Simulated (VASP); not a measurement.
The system is B2P3.

```xyz
5
Lattice="4.0495 0.0000 0.0000 -2.0247 3.5070 0.0000 0.0000 0.0000 4.9388" Properties=species:S:1:pos:R:3 pbc="T T T"
B     2.0247    1.1690    4.1346
B     0.0000    2.3380    0.8042
P     0.0000    0.0000    0.0000
P     2.0247    1.1690    1.7270
P     0.0000    2.3380    3.2118
```

The cell was generated, and may not be a known phase.

- Program: VASP 6.6.1
- Task: relaxation of cell and atoms
- Functional: PBE
- Potentials or basis: VASP PAW PBE potentials, release 64 (B, P)
- Cutoff: 500 eV
- k mesh: 5 × 5 × 3
- Occupations: gaussian, width 0.2 eV
- Spin: no spin polarisation

At the start: pressure -15.2 GPa; volume 14.03 Å³/atom.

Q: Where does the relaxation end?

A: Over 12 steps the energy falls by 497.1 meV/atom and the volume is 11.35 Å³/atom (-19.1 %); space group P-3m1 (No. 164, to 0.1 Å) before and after.

The path:
```
step  energy change (eV)  largest force (eV/Å)  pressure (GPa)  volume (Å³)
   1              0.0000                0.7853          -15.18        70.14
   2             -0.9417                1.3351           -2.59        57.49
   3             -0.9910                1.4294            2.63        54.60
   4             -1.3738                1.6126            5.93        53.55
   5             -1.9588                0.7629           15.41        51.27
   6             -2.1901                0.4088           10.12        52.91
   7             -2.3904                0.1302            0.10        56.86
   8             -2.4218                0.1405           -0.37        56.95
   9             -2.4711                0.2173           -1.16        57.14
  10             -2.4764                0.2378           -1.18        57.19
  11             -2.4827                0.1515           -1.03        57.27
  12             -2.4857                0.0432            0.19        56.74
```

Final structure:
```
CELL_PARAMETERS angstrom
3.87643 0.00000 0.00000
-1.93821 3.35709 0.00000
0.00000 0.00000 4.36042
ATOMIC_POSITIONS crystal
B 0.66667 0.33333 0.73534
B 0.33333 0.66667 0.26466
P 0.00000 0.00000 0.00000
P 0.66667 0.33333 0.27088
P 0.33333 0.66667 0.72912
```

Caveat: the k points lie up to 0.48 Å⁻¹ apart in the final cell, too coarse for converged energies and pressures of a metal; the volume moved by over 15 % at a fixed basis, so the end points are rough; an odd number of electrons without spin polarisation forces a metal; a magnetic or distorted state may lie lower; the relaxation stopped at a loose force limit of 0.08 eV/Å, so its end isn't a converged minimum.

The PBE cell relaxation behind this (5 atoms in its input) took 1.8 min on one MPI rank of Intel Xeon 8481C. Command: `mpirun -np 1 vasp_std > vasp.out`. The host was shared with other jobs.
